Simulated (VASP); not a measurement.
SiC: single point with PBE

System: SiC, a slab with vacuum.

```
Si C
1.0
     3.07845    0.00000    0.00000
    -1.53922    2.66601    0.00000
     0.00000    0.00000   24.60000
Si C
1 1
Direct
  0.33333 0.66667 0.33333
  0.66667 0.33333 0.33333
```

```
Program             : VASP 6.6.1
Task                : single point
Functional          : PBE
Potentials or basis : VASP PAW PBE potentials, release 64 (Si, C)
Cutoff              : 520 eV
k mesh              : 9 × 9 × 1
Occupations         : gaussian, width 0.01 eV
Spin                : no spin polarisation
```

The band gap on the k mesh is 2.61 eV.

Levels at points of the mesh, in eV from the valence-band top:
| k point | band 2 | band 3 | band 4 | band 5 | band 6 | band 7 |
| --- | --- | --- | --- | --- | --- | --- |
| (0.00, 0.00, 0.00) | -3.81 | -1.31 | -1.31 | 3.09 | 4.71 | 5.01 |

Run time: 45 s on 1 thread of Intel Xeon 8481C (shared host), peak memory 0.32 GiB.
